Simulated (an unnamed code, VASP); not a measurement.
Cs: VASP beside the unnamed code

```
Cs
1.0
     4.73668    0.00000    0.00000
     0.00000    4.73668    0.00000
     0.00000    0.00000    4.73668
Cs
1
Direct
  0.00000 0.00000 0.00000
```

Alike in both runs: task single point; functional LDA; k mesh 8 × 8 × 8; occupations fermi-dirac, width 0.1 eV; no spin polarisation.

|  | VASP | unnamed code |
| --- | --- | --- |
| version | VASP 6.6.1 | unnamed code |
| potentials or method | VASP PAW LDA potentials, release 64 (Cs_sv) | plane waves (420 eV) with PAW, scalar-relativistic |
| plane-wave cutoff (eV) | 520 | 420 |
| valence electrons in the cell | 9 | 9 |

```tsv
	VASP	unnamed code	unnamed code less VASP
pressure (GPa)	0.0	0.0	+0.01
```

The unnamed code warns that its potentials were made for another functional, while VASP's fit it. LDA's correlation is that of Perdew and Zunger in VASP and of Perdew and Wang (1992) in the unnamed code.

Spin-orbit coupling is off throughout.

How long it took:

|  | VASP | unnamed code |
| --- | --- | --- |
| wall time | not given | 1.5 s |
| run on | 1 core | 2 threads |
| processor | AMD EPYC 9R45 (Zen 5) | Arm Neoverse V1 |
| launch command | `mpirun -np 1 vasp_std > vasp.out` | not recorded |

Each run was timed once on a shared host, so it is rough. A time includes anything else that the run computed. The unnamed code was a development build.
